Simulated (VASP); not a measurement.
The system is Ir.

```
Ir
1.0
     0.00000    1.91560    1.91560
     1.91560    0.00000    1.91560
     1.91560    1.91560    0.00000
Ir
1
Direct
  0.00000 0.00000 0.00000
```

Base run:

| Quantity | Value |
| --- | --- |
| Program | VASP 6.6.1 |
| Functional | r2SCAN |
| Potentials or basis | VASP PAW PBE potentials, release 64 (Ir_sv_GW) |
| Cutoff | 620 eV |
| k mesh | 9 × 9 × 9 |
| Occupations | fermi-dirac, width 0.15 eV |
| Spin | no spin polarisation |

Its results: band gap on the k mesh zero (an odd number of electrons rules out a gap without spin polarisation); pressure 3.1 GPa.

Task: The run is repeated on the same cell with these changes: k mesh from 9 × 9 × 9 to 6 × 6 × 6. What comes out?

Result: Band gap on the k mesh zero (an odd number of electrons rules out a gap without spin polarisation); pressure 4.6 GPa.

Caveats: some runs use coarse meshes; the PAW data sets were made with another functional, which shifts forces and pressure a little; spin-orbit coupling is left out, which moves the levels of the heavy elements; the cell stands under pressure (at least some runs).

Timing: of two timed runs behind this (r2SCAN single point), the shorter took 22 s of wall time and the longer 42 s, on one MPI rank of Intel Xeon Platinum 8375C (Ice Lake) or Intel Xeon Platinum 8559C (Emerald Rapids). Launch command: `mpirun -np 1 vasp_std > vasp.out`. The hosts were shared with other jobs.
